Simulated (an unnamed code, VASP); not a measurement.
**Mg2O in VASP and in the unnamed code**

```
Mg O
1.0
     2.60915   -2.75276    0.00000
     2.60915    2.75276    0.00000
     0.00000    0.00000    3.30319
Mg O
2 1
Direct
  0.28552 0.28552 0.50000
  0.71448 0.71448 0.50000
  0.00000 0.00000 0.00000
```

Alike in both runs: task relaxation of cell and atoms; functional PBE; k mesh 5 × 5 × 6; occupations gaussian, width 0.2 eV; no spin polarisation.

|  | VASP | unnamed code |
| --- | --- | --- |
| version | VASP 6.6.1 | unnamed code |
| potentials or method | VASP PAW PBE potentials, release 64 (Mg, O), cutoff 600 eV | scalar-relativistic, plane waves, PAW |
| valence electrons in the cell | 10 | 26 |

VASP gave:

```
gap on the k mesh at the Fermi level, each at its own relaxed structure (eV) : none
relaxed volume (Å³/atom)                                                     : 19.72
relaxed cell length with the largest relative difference (Å)                 : 4.557
```

**Question.** Which values does the unnamed code return?

**Answer.** gap on the k mesh at the Fermi level, each at its own relaxed structure (eV): none; relaxed volume (Å³/atom): 20.68; relaxed cell length with the largest relative difference (Å): 4.701.

A gap of «none» marks a metal or a gap that the smearing closes. VASP's potentials hold 10 valence electrons a cell and the unnamed code's 26, so a difference there can come from the potentials and not from the codes.

Noted on VASP's run: the volume moved by over 15 %.

Run times:

|  | VASP | unnamed code |
| --- | --- | --- |
| wall time | not given | 61 s |
| run on | 1 core | 1 thread |
| processor | Intel Xeon 6975P-C (Granite Rapids) | Intel Xeon at 2.5 GHz (Skylake/Cascade Lake) |
| launch command | `mpirun -np 1 vasp_std > vasp.out` | `dft run input.yaml --threads 1 --pin off --max-ram 2560MiB --backend cpu --events-out ev --progress --plain --runs-dir out` |

Each run was timed once on a host shared with other jobs, which can slow it. The unnamed code's time covers its whole relaxation, of 13 steps. The unnamed code was a development build. These times show the scale of the cost.
